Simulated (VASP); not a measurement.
# Al3Si2N3 (Pm-3m) in VASP: notebook

Al3Si2N3 is run at these levels: PBE; tasks: single point, relaxation of cell and atoms.

Program: VASP 6.6.1. These are calculated values, not measurements. Logs are shortened: lines on timing, memory, paths and dates and some standing lists are left out, and cuts for length are marked.

## (1) The cell of the first run

It takes space group Pm-3m (No. 221, cubic). The conventional cell has a = 4.485 Å, b = 4.485 Å, c = 4.485 Å, α = 90.00°, β = 90.00°, γ = 90.00°. Within 3.0 Å of Al (site symmetry 4/mmm) lie 2 Si at 2.24 Å and 4 N at 2.24 Å. Within 3.0 Å of Si (site symmetry m-3m) lie 6 N at 2.24 Å. Within 3.0 Å of Si (site symmetry m-3m) lie 6 Al at 2.24 Å. N (site symmetry 4/mmm) has 4 Al at 2.24 Å and 2 Si at 2.24 Å within 3.0 Å.

The cell was generated, and may not be a known phase.

## (2) Single point, PBE

File INCAR:

```
PREC = Accurate
ENCUT = 600
EDIFF = 1E-6
ISMEAR = 0
SIGMA = 0.2
LREAL = F
LASPH = T
NELM = 120
ALGO = Normal
ISIF = 2
LWAVE = F
LCHARG = F
GGA = PE
NBANDS = 26
GGA_COMPAT = F
```

File KPOINTS:

```
Automatic mesh
0
Gamma
  3 3 3
```

File POSCAR:

```
Al3Si2N3
1.0
    4.4847337233      0.0000000000      0.0000000000
    0.0000000000      4.4847337233      0.0000000000
    0.0000000000      0.0000000000      4.4847337233
Al Si N
3 2 3
Direct
    0.0000000000      0.5000000000      0.5000000000
    0.5000000000      0.0000000000      0.5000000000
    0.5000000000      0.5000000000      0.0000000000
    0.0000000000      0.0000000000      0.0000000000
    0.5000000000      0.5000000000      0.5000000000
    0.5000000000      0.0000000000      0.0000000000
    0.0000000000      0.5000000000      0.0000000000
    0.0000000000      0.0000000000      0.5000000000
```

Potentials or basis: VASP PAW PBE potentials, release 64 (Al, Si, N).

Launch:

```console
$ cat potpaw_PBE.64/Al/POTCAR potpaw_PBE.64/Si/POTCAR potpaw_PBE.64/N/POTCAR > POTCAR
$ mpirun -np 1 vasp_std > vasp.out
```

OUTCAR:

```text
PREC = Accurate
   ENCUT = 600
   EDIFF = 1E-6
   ISMEAR = 0
   LREAL = F
   LASPH = T
   NELM = 120
   ISIF = 2
   GGA = PE

 ion  position               nearest neighbor table
   1  0.000  0.500  0.500-   5 2.24   7 2.24   8 2.24   7 2.24   8 2.24   5 2.24   3 3.17   4 3.17
                             2 3.17   2 3.17   4 3.17   3 3.17   4 3.17   2 3.17   3 3.17   4 3.17
   2  0.500  0.000  0.500-   5 2.24   6 2.24   8 2.24   6 2.24   5 2.24   8 2.24   3 3.17   4 3.17
                             1 3.17   1 3.17   3 3.17   3 3.17   3 3.17   1 3.17   4 3.17   4 3.17
   3  0.500  0.500  0.000-   5 2.24   6 2.24   7 2.24   5 2.24   6 2.24   7 2.24   1 3.17   2 3.17
                             1 3.17   2 3.17   4 3.17   2 3.17   2 3.17   1 3.17   4 3.17   4 3.17
   4  0.000  0.000  0.000-   6 2.24   7 2.24   8 2.24   8 2.24   7 2.24   6 2.24   1 3.17   2 3.17
                             1 3.17   1 3.17   3 3.17   2 3.17   1 3.17   2 3.17   3 3.17   3 3.17
   5  0.500  0.500  0.500-   1 2.24   2 2.24   3 2.24   3 2.24   2 2.24   1 2.24
   6  0.500  0.000  0.000-   2 2.24   3 2.24   4 2.24   2 2.24   3 2.24   4 2.24
   7  0.000  0.500  0.000-   1 2.24   3 2.24   4 2.24   1 2.24   4 2.24   3 2.24
   8  0.000  0.000  0.500-   1 2.24   2 2.24   4 2.24   4 2.24   1 2.24   2 2.24

  LATTYP: Found a simple cubic cell.
 ALAT       =     4.4847337233

  Lattice vectors:

 A1 = (   4.4847337233,   0.0000000000,   0.0000000000)
 A2 = (   0.0000000000,   4.4847337233,   0.0000000000)
 A3 = (   0.0000000000,   0.0000000000,   4.4847337233)

Analysis of symmetry for initial positions (statically):
=====================================================================
 Subroutine PRICEL returns:
 Original cell was already a primitive cell.

 Routine SETGRP: Setting up the symmetry group for a
 simple cubic supercell.

 Subroutine GETGRP returns: Found 48 space group operations
 (whereof 48 operations were pure point group operations)
 out of a pool of 48 trial point group operations.

The static configuration has the point symmetry O_h .

Analysis of symmetry for dynamics (positions and initial velocities):
=====================================================================
 Subroutine PRICEL returns:
 Original cell was already a primitive cell.

 Routine SETGRP: Setting up the symmetry group for a
 simple cubic supercell.

 Subroutine GETGRP returns: Found 48 space group operations
 (whereof 48 operations were pure point group operations)
 out of a pool of 48 trial point group operations.

The dynamic configuration has the point symmetry O_h .

 Subroutine INISYM returns: Found 48 space group operations
 (whereof 48 operations are pure point group operations),
 and found     1 'primitive' translations

----------------------------------------------------------------------------------------

                                     Primitive cell

  volume of cell :      90.2007

  direct lattice vectors                    reciprocal lattice vectors
     4.484733723  0.000000000  0.000000000     0.222978679  0.000000000  0.000000000
     0.000000000  4.484733723  0.000000000     0.000000000  0.222978679  0.000000000
     0.000000000  0.000000000  4.484733723     0.000000000  0.000000000  0.222978679

  length of vectors
     4.484733723  4.484733723  4.484733723     0.222978679  0.222978679  0.222978679

  position of ions in fractional coordinates (direct lattice)
     0.000000000  0.500000000  0.500000000
     0.500000000  0.000000000  0.500000000
     0.500000000  0.500000000  0.000000000
     0.000000000  0.000000000  0.000000000
     0.500000000  0.500000000  0.500000000
     0.500000000  0.000000000  0.000000000
     0.000000000  0.500000000  0.000000000
     0.000000000  0.000000000  0.500000000

  ion indices of the primitive-cell ions
   primitive index   ion index
                 1           1
                 2           2
                 3           3
                 4           4
                 5           5
                 6           6
                 7           7
                 8           8

----------------------------------------------------------------------------------------

 KPOINTS: Automatic mesh

Automatic generation of k-mesh.
 Grid dimensions read from file:
 generate k-points for:    3    3    3

 Generating k-lattice:

  Cartesian coordinates                     Fractional coordinates (reciprocal lattice)
     0.074326226  0.000000000  0.000000000     0.333333333  0.000000000  0.000000000
     0.000000000  0.074326226  0.000000000     0.000000000  0.333333333  0.000000000
     0.000000000  0.000000000  0.074326226     0.000000000  0.000000000  0.333333333

  Length of vectors
     0.074326226  0.074326226  0.074326226

  Shift w.r.t. Gamma in fractional coordinates (k-lattice)
     0.000000000  0.000000000  0.000000000

 Subroutine IBZKPT returns following result:
 ===========================================

 Found      4 irreducible k-points:

 Following reciprocal coordinates:
            Coordinates               Weight
  0.000000  0.000000  0.000000      1.000000
  0.333333  0.000000  0.000000      6.000000
  0.333333  0.333333  0.000000     12.000000
  0.333333  0.333333  0.333333      8.000000
   k-points           NKPTS =      4   k-points in BZ     NKDIM =      4   number of bands    NBANDS=     26
   number of dos      NEDOS =    301   number of ions     NIONS =      8
   total plane-waves  NPLWV =  46656
   dimension x,y,z NGX =    36 NGY =   36 NGZ =   36
   dimension x,y,z NGXF=    72 NGYF=   72 NGZF=   72
   ions per type =               3   2   3
   NGX,Y,Z   is equivalent  to a cutoff of  13.34, 13.34, 13.34 a.u.
   NGXF,Y,Z  is equivalent  to a cutoff of  26.69, 26.69, 26.69 a.u.
 SYSTEM =  unknown system
   PREC   = accura    normal or accurate (medium, high low for compatibility)
   ISTART =      0    job   : 0-new  1-cont  2-samecut
   ICHARG =      2    charge: 1-file 2-atom 10-const
   ISPIN  =      1    spin polarized calculation?
   LNONCOLLINEAR =      F non collinear calculations
   LSORBIT =      F    spin-orbit coupling
   LASPH  =      T    aspherical Exc in radial PAW
   ENCUT  =  600.0 eV  44.10 Ry    6.64 a.u.   8.96  8.96  8.96*2*pi/ulx,y,z
   NELM   =    120;   NELMIN=  2; NELMDL= -5     # of ELM steps
   EDIFF  = 0.1E-05   stopping-criterion for ELM
   LREAL  =      F    real-space projection
   EDIFFG = 0.1E-04   stopping-criterion for IOM
   NSW    =      0    number of steps for IOM
   IBRION =     -1    ionic relax: 0-MD 1-quasi-New 2-CG
   NFREE  =      0    steps in history (QN), initial steepest desc. (CG)
   ISIF   =      2    stress and relaxation
   ISYM   =      2    0-nonsym 1-usesym 2-fastsym
   POTIM  = 0.5000    time-step for ionic-motion
   TEBEG  =    0.0;   TEEND  =   0.0 temperature during run
   PSTRESS=    0.0 pullay stress
   NELECT =      32.0000    total number of electrons
   NUPDOWN=      -1.0000    fix difference up-down
   EMIN   =  10.00;   EMAX   =-10.00  energy-range for DOS
   EFERMI =   0.00;   METHOD = LEGACY
   ISMEAR =     0;   SIGMA  =   0.20  broadening in eV -4-tet -1-fermi 0-gaus
   EFERMI_NEDOS =   21; number of points for ismear=-14 and -15
   IALGO  =     38    algorithm
   IMIX   =      4    mixing-type and parameters
     AMIX     =   0.40;   BMIX     =  1.00
     AMIX_MAG =   1.60;   BMIX_MAG =  1.00
  volume/ion in A,a.u.               =      11.28        76.09
  Fermi-wavevector in a.u.,A,eV,Ry     =   1.158924  2.190048 18.274040  1.343104
  Thomas-Fermi vector in A             =   2.295521
   LORBIT       =      0    0 simple, 1 ext, 2 COOP (PROOUT), +10 PAW based schemes
   GGA     = PE    functional components
   LHFCALC =     F    Hartree Fock is set to
   AEXX    =    0.0000 exact exchange contribution
   IVDW    =     0    specifies the selected vdW correction
   LEPSILON=     F    determine dielectric tensor
   LRPA    =     F    only Hartree local field effects (RPA)
 non-spin polarized calculation
 Gauss-broadening in eV      SIGMA  =   0.20
  energy-cutoff  :      600.00
  volume of cell :       90.20
 maximum number of plane-waves:      3018
 NGX is ok and might be reduce to    36

 number of electron      32.0000006 magnetization

 Free energy of the ion-electron system (eV)
  ---------------------------------------------------
  ext. energy  EPLUGINS =         0.00000000
  ---------------------------------------------------
  free energy    TOTEN  =       -45.03300327 eV

  energy without entropy =      -44.94545572  energy(sigma->0) =      -44.98922950

 E-fermi :   8.7145     XC(G=0): -11.2681

 val. band max:        8.6440532952   @ k =   0.3333   0.0000   0.0000
 cond. band min:       8.7582686867   @ k =   0.0000   0.0000   0.0000
 fundamental gap:      0.1142153915
 Fermi energy:         8.7145230047

 k-point     1 :       0.0000    0.0000    0.0000
  band No.  band energies     occupation
      1      -7.6626      2.00000
      2      -4.9331      2.00000
      3      -4.9331      2.00000
      4      -0.2311      2.00000
      5       1.6325      2.00000
      6       1.6325      2.00000
[... 18 lines left out ...]
     25      17.0623      0.00000
     26      17.0661      0.00000

 k-point     2 :       0.3333    0.0000    0.0000
  band No.  band energies     occupation
      1      -7.1602      2.00000
      2      -5.6436      2.00000
      3      -4.8653      2.00000
      4      -0.7821      2.00000
      5       2.2210      2.00000
      6       2.2210      2.00000
[... 18 lines left out ...]
     25      15.7621      0.00000
     26      16.8029      0.00000

 k-point     3 :       0.3333    0.3333    0.0000
  band No.  band energies     occupation
      1      -6.6899      2.00000
      2      -5.6014      2.00000
      3      -5.2864      2.00000
      4      -1.1967      2.00000
      5       1.0473      2.00000
      6       2.6261      2.00000
[... 18 lines left out ...]
     25      15.2033      0.00000
     26      16.2530      0.00000

 k-point     4 :       0.3333    0.3333    0.3333
  band No.  band energies     occupation
      1      -6.2837      2.00000
      2      -5.4843      2.00000
      3      -5.4843      2.00000
      4      -1.0675      2.00000
      5      -0.1544      2.00000
      6       1.4890      2.00000
[... 18 lines left out ...]
     25      14.9412      0.00000
     26      16.2049      0.00000

------------------------ aborting loop because EDIFF is reached ----------------------------------------

  FORCE on cell =-STRESS in cart. coord.  units (eV):
  Direction    XX          YY          ZZ          XY          YZ          ZX
  --------------------------------------------------------------------------------------
  -------------------------------------------------------------------------------------
  Total       -0.0955785     -0.0955785     -0.0955785     -0.0000000      0.0000000     -0.0000000
  in kB       -1.6976986     -1.6976986     -1.6976986     -0.0000000      0.0000000     -0.0000000
  external PRESSURE =      -1.6976986 kB  Pullay stress =       0.0000000 kB

 VOLUME and BASIS-vectors are now :
 -----------------------------------------------------------------------------
  energy-cutoff  :      600.00
  volume of cell :       90.20
      direct lattice vectors                 reciprocal lattice vectors
     4.484733723  0.000000000  0.000000000     0.222978679  0.000000000  0.000000000
     0.000000000  4.484733723  0.000000000     0.000000000  0.222978679  0.000000000
     0.000000000  0.000000000  4.484733723     0.000000000  0.000000000  0.222978679

 POSITION                                       TOTAL-FORCE (eV/Angst)
 -----------------------------------------------------------------------------------
      0.00000      2.24237      2.24237         0.000000      0.000000      0.000000
      2.24237      0.00000      2.24237         0.000000      0.000000      0.000000
      2.24237      2.24237      0.00000         0.000000      0.000000      0.000000
      0.00000      0.00000      0.00000         0.000000      0.000000      0.000000
      2.24237      2.24237      2.24237         0.000000      0.000000      0.000000
      2.24237      0.00000      0.00000         0.000000      0.000000      0.000000
      0.00000      2.24237      0.00000         0.000000      0.000000      0.000000
      0.00000      0.00000      2.24237         0.000000      0.000000      0.000000
 -----------------------------------------------------------------------------------
    total drift:                                0.000000     -0.000000     -0.000000

  FREE ENERGIE OF THE ION-ELECTRON SYSTEM (eV)
  ---------------------------------------------------
  free  energy   TOTEN  =       -45.0330032740 eV

  energy  without entropy=      -44.9454557224  energy(sigma->0) =      -44.98922950
```

Wall time 16 s (1 thread of Intel Xeon 8481C, shared host); peak memory 0.2 GiB.

What came out:

- Free energy: -45.0330 eV
- Pressure: -0.2 GPa
- Band gap on the k mesh: zero (bands 16 and 17 overlap by 0.11 eV)

Caveat: the k points lie up to 0.47 Å⁻¹ apart.

## (3) Relaxation of cell and atoms, PBE

This run uses another cell than the first one, of 15.48 Å³/atom.

File INCAR:

```
SYSTEM = Al3Si2N3
  ALGO = Normal
  EDIFF = 1E-7
  EDIFFG = -0.08
  ENCUT = 600
  GGA = PE
  GGA_COMPAT = .FALSE.
  IBRION = 2
  ISIF = 3
  ISMEAR = 0
  LASPH = .TRUE.
  LCHARG = .FALSE.
  LREAL = .FALSE.
  LWAVE = .FALSE.
  NELM = 120
  NELMIN = 4
  NSW = 36
  PREC = Accurate
  SIGMA = 0.2
```

File KPOINTS:

```
k-points
0
G
  3 3 3
  0 0 0
```

POSCAR: that of step 2 with these lines changed.

```diff
@@ -2,5 +2,5 @@
 1.0
-    4.4847337233      0.0000000000      0.0000000000
-    0.0000000000      4.4847337233      0.0000000000
-    0.0000000000      0.0000000000      4.4847337233
+    4.9841979900      0.0000000000      0.0000000000
+    0.0000000000      4.9841979900      0.0000000000
+    0.0000000000      0.0000000000      4.9841979900
 Al Si N
```

Potentials or basis: VASP PAW PBE potentials, release 64 (Al, Si, N).

Launch:

```console
$ cat potpaw_PBE.64/Al/POTCAR potpaw_PBE.64/Si/POTCAR potpaw_PBE.64/N/POTCAR > POTCAR
$ mpirun -np 1 vasp_std > vasp.out
```

Wall time 31 s (1 thread of Intel Xeon 8481C, shared host); peak memory 0.24 GiB.

The run converged. Its results:

```
Free energy                           : -45.0651 eV
Relaxed volume                        : 11.25 Å³/atom
Relaxed cell                          : a = 4.481 Å, b = 4.481 Å, c = 4.481 Å, α = 90.00°, β = 90.00°, γ = 90.00°
Space group after relaxing (to 0.1 Å) : Pm-3m (No. 221)
Energy gained by relaxing             : 411.5 meV/atom
Ionic steps                           : 3
Pressure after relaxing               : 0.2 GPa
Band gap on the k mesh                : zero (bands 16 and 17 overlap by 0.12 eV)
```

The path:
```
step  energy change (eV)  largest force (eV/Å)  pressure (GPa)  volume (Å³)
   1              0.0000                0.0000          -23.89       123.82
   2             -3.2391                0.0000            5.49        86.90
   3             -3.2920                0.0000            0.23        89.96
```

Final structure:
```xyz
8
Lattice="4.4808 0.0000 0.0000 0.0000 4.4808 0.0000 0.0000 0.0000 4.4808" Properties=species:S:1:pos:R:3 pbc="T T T"
Al    0.0000    2.2404    2.2404
Al    2.2404    0.0000    2.2404
Al    2.2404    2.2404    0.0000
Si    0.0000    0.0000    0.0000
Si    2.2404    2.2404    2.2404
N     2.2404    0.0000    0.0000
N     0.0000    2.2404    0.0000
N     0.0000    0.0000    2.2404
```

Levels at points of the mesh, in eV from the Fermi level:
```
           k point  band 14  band 15  band 16  band 17  band 18  band 19
(0.00, 0.00, 0.00)    -3.27     0.05     0.05     0.16     0.16     0.16
```

Caveat: the k points lie up to 0.47 Å⁻¹ apart in the final cell; the volume moved by over 15 % at a fixed basis, so the end points are rough.

The gap in the log of VASP goes by the Fermi energy; the results here count the filled bands.